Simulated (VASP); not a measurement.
Set up this calculation in VASP 6.6.1, as the native input.

```
Task                   : single point
Functional             : PBE
Potentials or basis    : VASP PAW PBE potentials, release 64 (Ni)
Cutoff                 : 520 eV
k mesh                 : 20 × 20 × 20
Occupations            : gaussian, width 0.05 eV
Spin                   : non-collinear spin, typed start, spin-orbit coupling
Starting moments       : [[0.0, 0.0, 0.65]] μB
Dipole correction      : no
Further INCAR settings : ALGO = Fast; EDIFF = 1e-07; NBANDS = 21
```

The structure of Ni lies in POSCAR:

```
Ni
1.0
   -1.4006606523      1.4006606523      1.4006606523
    1.4006606523     -1.4006606523      1.4006606523
    1.4006606523      1.4006606523     -1.4006606523
Ni
1
Direct
    0.0000000000      0.0000000000      0.0000000000
```

This isn't the form of Ni at room conditions, which is fcc.

One way to write it, as run:

INCAR

```
SYSTEM = Ni
PREC = Accurate
ENCUT = 520
EDIFF = 1E-7
ISMEAR = 0
SIGMA = 0.05
LREAL = .False.
LASPH = .True.
NELM = 150
ALGO = Fast
ISIF = 2
LWAVE = .False.
LCHARG = .False.
MAGMOM = 0 0 0.65
LORBIT = 11
LSORBIT = .True.
GGA_COMPAT = .False.
LORBMOM = .True.
LMAXMIX = 4
GGA = PE
NBANDS = 21
```

KPOINTS

```
Automatic mesh
0
Gamma
  20 20 20
  0 0 0
```

Potentials or basis: VASP PAW PBE potentials, release 64 (Ni).

The run is started by

```sh
$ cat potpaw_PBE.64/Ni/POTCAR > POTCAR
$ mpirun -np 1 vasp_ncl > vasp.out
```

It gave:

```
Pressure                                              : 0.0 GPa
Net moment                                            : 0.57 μB per cell
Valence electrons inside the program's atomic spheres : Ni 9.30
```

Wall time 33 min on 1 thread of Intel(R) Xeon(R) Platinum 8175M CPU @ 2.50GHz (Skylake/Cascade Lake) (shared host), peak memory 0.44 GiB.
